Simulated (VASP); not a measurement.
# Mg2ZnO3 (P-3m1) in VASP: a series of runs

Mg2ZnO3 is run at these levels: PBEsol; tasks: single point, relaxation of cell and atoms.

Program: VASP 6.6.1. These are calculated values, not measurements. Logs are shortened: lines on timing, memory, paths and dates and some standing lists are left out, and cuts for length are marked.

## 1. The cell of the first run

Symmetry: P-3m1, No. 164, trigonal system. Conventional cell: a = 2.997 Å, b = 2.997 Å, c = 7.307 Å, α = 90.00°, β = 90.00°, γ = 120.00°. Within 2.8 Å of Mg (site symmetry 3m) lie 6 O at 2.10 to 2.11 Å. Zn (site symmetry -3m) has 6 O at 2.14 Å within 2.8 Å. Within 2.8 Å of O (site symmetry 3m) lie 3 Mg at 2.10 Å and 3 Zn at 2.14 Å. Within 2.8 Å of O (site symmetry -3m) lie 6 Mg at 2.11 Å.

## 2. Single point, PBEsol

File INCAR:

```
SYSTEM = Mg2ZnO3
PREC = Accurate
ENCUT = 520
EDIFF = 1E-6
ISMEAR = 0
SIGMA = 0.02
LREAL = .FALSE.
LASPH = .TRUE.
NELM = 100
ALGO = Normal
ISIF = 2
LWAVE = .FALSE.
LCHARG = .FALSE.
GGA = PS
NBANDS = 26
```

File KPOINTS:

```
Automatic mesh
0
G
  12 12 4
  0 0 0
```

File POSCAR:

```
Mg2ZnO3
1.0
    2.9968604837      0.0000000000      0.0000000000
   -1.4984302418      2.5953573104      0.0000000000
    0.0000000000      0.0000000000      7.3066930200
Mg Zn O
2 1 3
Direct
    0.3333333333      0.6666666667      0.6663174220
    0.6666666667      0.3333333333      0.3336825780
    0.0000000000      0.0000000000      0.0000000000
    0.3333333333      0.6666666667      0.1711947881
    0.6666666667      0.3333333333      0.8288052119
    0.0000000000      0.0000000000      0.5000000000
```

Potentials or basis: VASP PAW PBE potentials, release 64 (Mg, Zn, O).

The run is started by

```sh
$ cat potpaw_PBE.64/Mg/POTCAR potpaw_PBE.64/Zn/POTCAR potpaw_PBE.64/O/POTCAR > POTCAR
$ mpirun -np 1 vasp_std > vasp.out
```

OUTCAR:

```text
SYSTEM = Mg2ZnO3
   PREC = Accurate
   ENCUT = 520
   EDIFF = 1E-6
   ISMEAR = 0
   LREAL = .FALSE.
   LASPH = .TRUE.
   NELM = 100
   ISIF = 2
   GGA = PS

 ion  position               nearest neighbor table
   1  0.333  0.667  0.666-   5 2.10   5 2.10   5 2.10   6 2.11   6 2.11   6 2.11   2 2.98   2 2.98
                             2 2.98   3 2.99   3 2.99   3 2.99
   2  0.667  0.333  0.334-   4 2.10   4 2.10   4 2.10   6 2.11   6 2.11   6 2.11   1 2.98   1 2.98
                             1 2.98   3 2.99   3 2.99   3 2.99
   3  0.000  0.000  0.000-   4 2.14   5 2.14   4 2.14   5 2.14   5 2.14   4 2.14   1 2.99   2 2.99
                             1 2.99   2 2.99   1 2.99   2 2.99
   4  0.333  0.667  0.171-   2 2.10   2 2.10   2 2.10   3 2.14   3 2.14   3 2.14
   5  0.667  0.333  0.829-   1 2.10   1 2.10   1 2.10   3 2.14   3 2.14   3 2.14
   6  0.000  0.000  0.500-   1 2.11   2 2.11   1 2.11   2 2.11   2 2.11   1 2.11

  LATTYP: Found a hexagonal cell.
 ALAT       =     2.9968604837
 C/A-ratio  =     2.4381158415

  Lattice vectors:

 A1 = (   2.9968604837,   0.0000000000,   0.0000000000)
 A2 = (  -1.4984302418,   2.5953573104,   0.0000000000)
 A3 = (   0.0000000000,   0.0000000000,   7.3066930200)

Analysis of symmetry for initial positions (statically):
=====================================================================
 Subroutine PRICEL returns:
 Original cell was already a primitive cell.

 Routine SETGRP: Setting up the symmetry group for a
 hexagonal supercell.

 Subroutine GETGRP returns: Found 12 space group operations
 (whereof 12 operations were pure point group operations)
 out of a pool of 24 trial point group operations.

The static configuration has the point symmetry D_3d.

Analysis of symmetry for dynamics (positions and initial velocities):
=====================================================================
 Subroutine PRICEL returns:
 Original cell was already a primitive cell.

 Routine SETGRP: Setting up the symmetry group for a
 hexagonal supercell.

 Subroutine GETGRP returns: Found 12 space group operations
 (whereof 12 operations were pure point group operations)
 out of a pool of 24 trial point group operations.

The dynamic configuration has the point symmetry D_3d.

 Subroutine INISYM returns: Found 12 space group operations
 (whereof 12 operations are pure point group operations),
 and found     1 'primitive' translations

----------------------------------------------------------------------------------------

                                     Primitive cell

  volume of cell :      56.8309

  direct lattice vectors                    reciprocal lattice vectors
     2.996860484  0.000000000  0.000000000     0.333682534  0.192651701  0.000000000
    -1.498430242  2.595357310  0.000000000     0.000000000  0.385303402  0.000000000
     0.000000000  0.000000000  7.306693020     0.000000000  0.000000000  0.136860820

  length of vectors
     2.996860484  2.996860484  7.306693020     0.385303402  0.385303402  0.136860820

  position of ions in fractional coordinates (direct lattice)
     0.333333333  0.666666667  0.666317422
     0.666666667  0.333333333  0.333682578
     0.000000000  0.000000000  0.000000000
     0.333333333  0.666666667  0.171194788
     0.666666667  0.333333333  0.828805212
     0.000000000  0.000000000  0.500000000

  ion indices of the primitive-cell ions
   primitive index   ion index
                 1           1
                 2           2
                 3           3
                 4           4
                 5           5
                 6           6

----------------------------------------------------------------------------------------

 KPOINTS: Automatic mesh

Automatic generation of k-mesh.
 Grid dimensions read from file:
 generate k-points for:   12   12    4

 Generating k-lattice:

  Cartesian coordinates                     Fractional coordinates (reciprocal lattice)
     0.027806878  0.016054308  0.000000000     0.083333333  0.000000000  0.000000000
     0.000000000  0.032108617  0.000000000     0.000000000  0.083333333  0.000000000
     0.000000000  0.000000000  0.034215205     0.000000000  0.000000000  0.250000000

  Length of vectors
     0.032108617  0.032108617  0.034215205

  Shift w.r.t. Gamma in fractional coordinates (k-lattice)
     0.000000000  0.000000000  0.000000000

 Subroutine IBZKPT returns following result:
 ===========================================

 Found     69 irreducible k-points:

 Following reciprocal coordinates:
            Coordinates               Weight
  0.000000  0.000000  0.000000      1.000000
  0.083333  0.000000  0.000000      6.000000
  0.166667  0.000000  0.000000      6.000000
  0.250000  0.000000  0.000000      6.000000
  0.333333  0.000000  0.000000      6.000000
  0.416667  0.000000  0.000000      6.000000
[... 16 lines left out ...]
  0.166667  0.000000  0.250000      6.000000
  0.000000  0.166667  0.250000      6.000000
 [... further k-points ...]
   k-points           NKPTS =     69   k-points in BZ     NKDIM =     69   number of bands    NBANDS=     26
   number of dos      NEDOS =    301   number of ions     NIONS =      6
   total plane-waves  NPLWV =  31104
   dimension x,y,z NGX =    24 NGY =   24 NGZ =   54
   dimension x,y,z NGXF=    48 NGYF=   48 NGZF=  108
   ions per type =               2   1   3
   NGX,Y,Z   is equivalent  to a cutoff of  13.31, 13.31, 12.29 a.u.
   NGXF,Y,Z  is equivalent  to a cutoff of  26.63, 26.63, 24.57 a.u.
 SYSTEM =  Mg2ZnO3
   PREC   = accura    normal or accurate (medium, high low for compatibility)
   ISTART =      0    job   : 0-new  1-cont  2-samecut
   ICHARG =      2    charge: 1-file 2-atom 10-const
   ISPIN  =      1    spin polarized calculation?
   LNONCOLLINEAR =      F non collinear calculations
   LSORBIT =      F    spin-orbit coupling
   LASPH  =      T    aspherical Exc in radial PAW
   ENCUT  =  520.0 eV  38.22 Ry    6.18 a.u.   5.57  5.57 13.59*2*pi/ulx,y,z
   NELM   =    100;   NELMIN=  2; NELMDL= -5     # of ELM steps
   EDIFF  = 0.1E-05   stopping-criterion for ELM
   LREAL  =      F    real-space projection
[... 7 lines left out ...]
   TEBEG  =    0.0;   TEEND  =   0.0 temperature during run
   PSTRESS=    0.0 pullay stress
   NELECT =      34.0000    total number of electrons
   NUPDOWN=      -1.0000    fix difference up-down
   EMIN   =  10.00;   EMAX   =-10.00  energy-range for DOS
   EFERMI =   0.00;   METHOD = LEGACY
   ISMEAR =     0;   SIGMA  =   0.02  broadening in eV -4-tet -1-fermi 0-gaus
   EFERMI_NEDOS =   21; number of points for ismear=-14 and -15
   IALGO  =     38    algorithm
   IMIX   =      4    mixing-type and parameters
     AMIX     =   0.40;   BMIX     =  1.00
     AMIX_MAG =   1.60;   BMIX_MAG =  1.00
  volume/ion in A,a.u.               =       9.47        63.92
  Fermi-wavevector in a.u.,A,eV,Ry     =   1.379451  2.606784 25.890324  1.902885
  Thomas-Fermi vector in A             =   2.504419
   LORBIT       =      0    0 simple, 1 ext, 2 COOP (PROOUT), +10 PAW based schemes
   GGA     = PS    functional components
   LHFCALC =     F    Hartree Fock is set to
   AEXX    =    0.0000 exact exchange contribution
   IVDW    =     0    specifies the selected vdW correction
   LEPSILON=     F    determine dielectric tensor
   LRPA    =     F    only Hartree local field effects (RPA)
 non-spin polarized calculation
 Gauss-broadening in eV      SIGMA  =   0.02
  energy-cutoff  :      520.00
  volume of cell :       56.83
 maximum number of plane-waves:      1563
 NGX is ok and might be reduce to    24

 number of electron      34.0000010 magnetization

 Free energy of the ion-electron system (eV)
  ---------------------------------------------------
  ext. energy  EPLUGINS =         0.00000000
  ---------------------------------------------------
  free energy    TOTEN  =       -34.52369448 eV

  energy without entropy =      -34.52369448  energy(sigma->0) =      -34.52369448

 E-fermi :   3.1106     XC(G=0): -11.7432

 val. band max:        3.0161546171   @ k =   0.0000   0.0000   0.5000
 cond. band min:       6.0579254423   @ k =   0.0000   0.0000   0.0000
 fundamental gap:      3.0417708252
 Fermi energy:         3.1105718019

 k-point     1 :       0.0000    0.0000    0.0000
  band No.  band energies     occupation
      1     -14.7832      2.00000
      2     -13.8781      2.00000
      3     -13.6597      2.00000
      4      -2.6938      2.00000
      5      -1.7563      2.00000
      6      -1.7563      2.00000
[... 18 lines left out ...]
     25      18.6001      0.00000
     26      18.6001      0.00000

 k-point     2 :       0.0833    0.0000    0.0000
  band No.  band energies     occupation
      1     -14.7150      2.00000
      2     -13.8414      2.00000
      3     -13.6191      2.00000
      4      -2.6198      2.00000
      5      -1.8894      2.00000
      6      -1.7309      2.00000
[... 18 lines left out ...]
     25      17.7872      0.00000
     26      18.5647      0.00000

 k-point     3 :       0.1667    0.0000    0.0000
  band No.  band energies     occupation
      1     -14.5205      2.00000
      2     -13.7404      2.00000
      3     -13.5073      2.00000
      4      -2.4218      2.00000
      5      -2.0921      2.00000
      6      -1.6715      2.00000
[... 572 lines left out ...]
 k-point    23 :       0.1667    0.0000    0.2500
  band No.  band energies     occupation
      1     -14.4578      2.00000
      2     -13.9463      2.00000
      3     -13.3595      2.00000
      4      -2.5836      2.00000
      5      -1.9810      2.00000
      6      -1.6719      2.00000
[... 18 lines left out ...]
     25      17.5519      0.00000
     26      17.8104      0.00000

 k-point    24 :       0.0000    0.1667    0.2500
  band No.  band energies     occupation
      1     -14.4589      2.00000
      2     -13.9437      2.00000
      3     -13.3609      2.00000
      4      -2.5683      2.00000
      5      -2.0158      2.00000
      6      -1.6723      2.00000
[... 18 lines left out ...]
     25      17.4923      0.00000
     26      17.8429      0.00000

 [... further k-points ...]

------------------------ aborting loop because EDIFF is reached ----------------------------------------

  FORCE on cell =-STRESS in cart. coord.  units (eV):
  Direction    XX          YY          ZZ          XY          YZ          ZX
  --------------------------------------------------------------------------------------
  -------------------------------------------------------------------------------------
  Total        0.0198386      0.0198386      0.0138405      0.0000000      0.0000000      0.0000000
  in kB        0.5592905      0.5592905      0.3901908      0.0000000      0.0000000      0.0000000
  external PRESSURE =       0.5029240 kB  Pullay stress =       0.0000000 kB

 VOLUME and BASIS-vectors are now :
 -----------------------------------------------------------------------------
  energy-cutoff  :      520.00
  volume of cell :       56.83
      direct lattice vectors                 reciprocal lattice vectors
     2.996860484  0.000000000  0.000000000     0.333682534  0.192651701  0.000000000
    -1.498430242  2.595357310  0.000000000     0.000000000  0.385303402  0.000000000
     0.000000000  0.000000000  7.306693020     0.000000000  0.000000000  0.136860820

 POSITION                                       TOTAL-FORCE (eV/Angst)
 -----------------------------------------------------------------------------------
     -0.00000      1.73024      4.86858         0.000000      0.000000     -0.002770
      1.49843      0.86512      2.43812         0.000000      0.000000      0.002770
      0.00000      0.00000      0.00000         0.000000      0.000000      0.000000
     -0.00000      1.73024      1.25087         0.000000     -0.000000      0.074063
      1.49843      0.86512      6.05583        -0.000000      0.000000     -0.074063
      0.00000      0.00000      3.65335         0.000000      0.000000      0.000000
 -----------------------------------------------------------------------------------
    total drift:                                0.000000      0.000000      0.000000

  FREE ENERGIE OF THE ION-ELECTRON SYSTEM (eV)
  ---------------------------------------------------
  free  energy   TOTEN  =       -34.5236944799 eV

  energy  without entropy=      -34.5236944799  energy(sigma->0) =      -34.52369448
```

Run time: 38 s. Hardware: 1 thread of Intel Xeon 6975P-C (Granite Rapids), shared host; peak memory 0.24 GiB.

What came out:

```yaml
Free_energy: -34.5237 eV
Pressure: 0.1 GPa
Largest_force: 0.074 eV/Å
Band_gap_on_the_k_mesh: 3.04 eV (least direct gap 3.13 eV)
```

Forces in eV/Å, atoms in the order of the input:
```
Mg   0.000  0.000 -0.003
Mg   0.000  0.000  0.003
Zn   0.000  0.000  0.000
O    0.000  0.000  0.074
O    0.000  0.000 -0.074
O    0.000  0.000  0.000
```

Levels at points of the mesh, in eV from the valence-band top:
```csv
k point,band 15,band 16,band 17,band 18,band 19,band 20
"(0.00, 0.00, 0.00)",-0.53,-0.08,-0.08,3.04,6.35,6.70
"(0.50, 0.00, 0.00)",-1.29,-0.73,-0.36,6.66,7.49,8.58
"(0.00, 0.00, 0.50)",-0.80,0.00,0.00,4.16,5.32,6.84
"(0.50, 0.00, 0.50)",-1.46,-0.28,-0.25,6.70,6.89,8.99
```

Caveat: the PAW data sets were made with another functional, which shifts forces and pressure a little. A k mesh can miss the band edges.

## 3. Relaxation of cell and atoms, PBEsol

This run uses another cell than the first one, of 9.83 Å³/atom.

File INCAR:

```
ALGO     = Normal         # electronic algorithm
EDIFF    = 1E-6           # SCF threshold, eV
EDIFFG   = -0.005         # ionic threshold
ENCUT    = 600            # plane-wave cutoff, eV
GGA      = PS             # functional
IBRION   = 2              # ionic algorithm
ISIF     = 3              # what is computed and relaxed
ISMEAR   = 0              # smearing method
LASPH    = T              # aspherical terms in the spheres
LCHARG   = F              # write CHGCAR
LREAL    = F              # projectors in reciprocal space
LWAVE    = F              # write WAVECAR
NELM     = 80             # most SCF steps
NSW      = 100            # ionic steps
PREC     = Accurate       # precision mode
SIGMA    = 0.02           # smearing width, eV
```

File KPOINTS:

```
k-points
0
Gamma
  12 12 4
```

File POSCAR:

```
Mg2ZnO3
1.0
    3.0329985910      0.0000000000      0.0000000000
   -1.5164992955      2.6266538294      0.0000000000
    0.0000000000      0.0000000000      7.4033160000
Mg Zn O
2 1 3
Direct
    0.3333333300      0.6666666700      0.6658000000
    0.6666666700      0.3333333300      0.3342000000
    0.0000000000      0.0000000000      0.0000000000
    0.3333333300      0.6666666700      0.1726190000
    0.6666666700      0.3333333300      0.8273810000
    0.0000000000      0.0000000000      0.5000000000
```

Potentials or basis: VASP PAW PBE potentials, release 64 (Mg, Zn, O).

The run is started by

```sh
$ cat potpaw_PBE.64/Mg/POTCAR potpaw_PBE.64/Zn/POTCAR potpaw_PBE.64/O/POTCAR > POTCAR
$ mpirun -np 1 vasp_std > vasp.out
```

It took 2.6 min on 1 thread of Intel Xeon 6975P-C (Granite Rapids), shared host; peak memory 0.26 GiB.

It converged, with:

```
Free energy                           : -34.5370 eV
Relaxed volume                        : 9.46 Å³/atom
Relaxed cell                          : a = 2.995 Å, b = 2.995 Å, c = 7.305 Å, α = 90.00°, β = 90.00°, γ = 120.00°
Space group after relaxing (to 0.1 Å) : P-3m1 (No. 164)
Energy gained by relaxing             : 7.3 meV/atom
Ionic steps                           : 10
Pressure after relaxing               : 0.0 GPa
Largest force after relaxing          : 0.005 eV/Å
Band gap on the k mesh                : 3.05 eV (least direct gap 3.14 eV)
```

Forces in eV/Å, atoms in the order of the input:
```
Mg   0.000  0.000  0.001
Mg   0.000  0.000 -0.001
Zn   0.000  0.000  0.000
O    0.000  0.000 -0.005
O    0.000  0.000  0.005
O    0.000  0.000  0.000
```

The path:
| step | energy change (eV) | largest force (eV/Å) | pressure (GPa) | volume (Å³) |
| --- | --- | --- | --- | --- |
| 1 | 0.0000 | 0.1018 | -6.04 | 58.98 |
| 2 | -0.0365 | 0.0288 | 2.71 | 55.87 |
| 3 | -0.0439 | 0.0177 | 0.00 | 56.74 |
| 4 | -0.0439 | 0.0180 | 0.10 | 56.70 |
| 5 | -0.0440 | 0.0104 | 0.01 | 56.75 |
| 6 | -0.0440 | 0.0085 | -0.08 | 56.76 |
| 7 | -0.0440 | 0.0108 | -0.02 | 56.76 |
| 8 | -0.0440 | 0.0104 | -0.02 | 56.76 |
| 9 | -0.0440 | 0.0083 | -0.03 | 56.76 |
| 10 | -0.0440 | 0.0046 | -0.04 | 56.75 |

Final structure:
```
CELL_PARAMETERS angstrom
2.99507 0.00000 0.00000
-1.49754 2.59381 0.00000
0.00000 0.00000 7.30467
ATOMIC_POSITIONS crystal
Mg 0.33333 0.66667 0.66601
Mg 0.66667 0.33333 0.33399
Zn 0.00000 0.00000 0.00000
O 0.33333 0.66667 0.17200
O 0.66667 0.33333 0.82800
O 0.00000 0.00000 0.50000
```

Levels at points of the mesh, in eV from the valence-band top:
```csv
k point,band 14,band 15,band 16,band 17,band 18,band 19,band 20,band 21
"(0.00, 0.00, 0.00)",-0.52,-0.52,-0.09,-0.09,3.05,6.38,6.73,11.39
"(0.50, 0.00, 0.00)",-1.79,-1.28,-0.73,-0.36,6.64,7.48,8.62,9.56
"(0.00, 0.00, 0.50)",-0.79,-0.79,0.00,0.00,4.16,5.36,6.87,11.66
"(0.50, 0.00, 0.50)",-1.90,-1.45,-0.29,-0.25,6.70,6.88,9.02,10.35
```

Caveat: the PAW data sets were made with another functional, which shifts forces and pressure a little. A k mesh can miss the band edges.
